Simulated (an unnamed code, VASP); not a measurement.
CuPd2F in VASP and in the unnamed code

```
CELL_PARAMETERS angstrom
-2.42598 2.42598 2.64542
2.42598 -2.42598 2.64542
2.42598 2.42598 -2.64542
ATOMIC_POSITIONS crystal
Cu 0.00000 0.00000 0.00000
Pd 0.50000 0.00000 0.50000
Pd 0.00000 0.50000 0.50000
F 0.50000 0.50000 0.00000
```

Alike in both runs: functional PBE; k mesh 6 × 6 × 6; occupations gaussian, width 0.1 eV; collinear spin.

The unnamed code relaxed the structure, and its values are those at the end. VASP's run is a single point on that final structure, the one shown.

|  | VASP | unnamed code |
| --- | --- | --- |
| version | VASP 6.6.1 | unnamed code |
| potentials or method | VASP PAW PBE potentials, release 64 (Cu, Pd, F) | scalar-relativistic, plane waves, PAW |
| plane-wave cutoff (eV) | 520 | 420 |
| valence electrons in the cell | 38 | 62 |

The unnamed code gave:

```
gap on the k mesh at the Fermi level (eV) : none
pressure (GPa)                            : 0.0
net moment per atom (μB)                  : 0.00
```

What did VASP give for the same quantities?

gap on the k mesh at the Fermi level (eV): none; pressure (GPa): -0.1; net moment per atom (μB): 0.00.

A gap of «none» marks a metal or a gap that the smearing closes. VASP's potentials hold 38 valence electrons a cell and the unnamed code's 62, so a difference there can come from the potentials and not from the codes. The unnamed code's warnings: seeded moment not kept.

Cost of the runs:

- unnamed code: 85 s of wall time on 1 thread of an Intel Xeon Platinum 8259CL (Skylake/Cascade Lake), started by `dft run input.yaml --threads 1 --pin off --max-ram 2560MiB --backend cpu --events-out ev --progress --plain --runs-dir out`.

Each time is that of a single run on a host shared with other jobs, which can slow it. The unnamed code's time covers its whole relaxation, of 10 steps. The unnamed code was a development build.
